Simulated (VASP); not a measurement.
Write the native input for VASP 6.6.1 that does the following.

- Task: single point
- Functional: PBE
- Potentials or basis: VASP PAW PBE potentials, release 64 (Pa, Si)
- Cutoff: 520 eV
- k mesh: 10 × 10 × 10
- Occupations: gaussian, width 0.05 eV
- Spin: collinear spin
- Starting moments: [0.94, 0.0] μB
- Hubbard terms: Pa f U = 3.0 eV
- Dipole correction: no
- Further INCAR settings: ALGO = Normal; EDIFF = 1e-07; NBANDS = 20

The structure of PaSi lies in POSCAR:

```
PaSi
1.0
    0.0000000000      2.9493224418      2.9493224418
    2.9493224418      0.0000000000      2.9493224418
    2.9493224418      2.9493224418      0.0000000000
Pa Si
1 1
Direct
    0.5000000000      0.5000000000      0.5000000000
    0.0000000000      0.0000000000      0.0000000000
```

The input as run:

INCAR

```
SYSTEM = PaSi
  PREC = Accurate
  ENCUT = 520
  EDIFF = 1E-7
  ISMEAR = 0
  SIGMA = 0.05
  LREAL = .FALSE.
  LASPH = .TRUE.
  NELM = 150
  ALGO = Normal
  ISIF = 2
  LWAVE = .FALSE.
  LCHARG = .FALSE.
  ISPIN = 2
  MAGMOM = 0.94 0
  LORBIT = 11
  LMAXMIX = 6
  LDAU = .TRUE.
  LDAUTYPE = 2
  LDAUL = 3 -1
  LDAUU = 3 0
  LDAUJ = 0 0
  LDAUPRINT = 1
  GGA = PE
  NBANDS = 20
```

KPOINTS

```
regular mesh
0
G
  10 10 10
  0 0 0
```

Potentials or basis: VASP PAW PBE potentials, release 64 (Pa, Si).

Run with:

```console
$ cat potpaw_PBE.64/Pa/POTCAR potpaw_PBE.64/Si/POTCAR > POTCAR
$ mpirun -np 1 vasp_std > vasp.out
```

Results of the run:

The pressure is -7.1 GPa, the net moment is 0.00 μB per cell and the valence electrons inside the program's atomic spheres are Pa 10.32; Si 1.72.

Caveat: the cell stands under tension; the U is typed as a test and isn't derived for this compound.

Wall time 59 s on 1 thread of Intel(R) Xeon(R) Platinum 8559C (Emerald Rapids), with other jobs on the host, peak memory 0.26 GiB.
